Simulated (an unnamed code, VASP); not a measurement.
One calculation of KCdCO3F, two programs

```
K Cd C O F
1.0
     5.13211    0.00000    0.00000
    -2.56606    4.44454    0.00000
     0.00000    0.00000    4.48938
K Cd C O F
1 1 1 3 1
Direct
  0.00000 0.00000 0.00000
  0.66667 0.33333 0.50000
  0.33333 0.66667 0.50000
  0.18786 0.37572 0.50000
  0.18786 0.81214 0.50000
  0.62428 0.81214 0.50000
  0.66667 0.33333 0.00000
```

Alike in both runs: functional PBE; k mesh 6 × 6 × 6; occupations gaussian, width 0.02 eV; no spin polarisation.

The unnamed code relaxed the structure, and its values are those at the end. VASP's run is a single point on that final structure, the one shown.

```csv
,VASP,unnamed code
version,VASP 6.6.1,unnamed code
potentials or method,"VASP PAW PBE potentials, release 64 (K_sv, Cd, C, O, F)","scalar-relativistic, plane waves, PAW"
plane-wave cutoff (eV),520,420
valence electrons in the cell,50,58
```

|  | VASP | unnamed code | unnamed code less VASP |
| --- | --- | --- | --- |
| gap on the k mesh at the Fermi level (eV) | 1.75 | 1.78 | +0.026 |
| least direct gap on the mesh (eV) | 1.75 | 1.78 | +0.026 |
| pressure (GPa) | 0.7 | 0.0 | -0.73 |
| rms of the force components (eV/Å) | 0.098 | 0.000 | -0.0980 |

The functional is the same, so the differences come from potentials, cutoffs and numerics. VASP's potentials hold 50 valence electrons a cell and the unnamed code's 58, so a difference there can come from the potentials and not from the codes.

Time and hardware:

- unnamed code: 53 s of wall time on 1 thread of an Intel Xeon Platinum 8375C (Ice Lake), started by `dft run input.yaml --threads 1 --pin off --max-ram 3072MiB --backend cpu --events-out ev --progress --plain --runs-dir out`.

Each run was timed once on a host shared with other jobs, which can slow it. The unnamed code's time covers its whole relaxation, of 7 steps. The unnamed code was a development build.
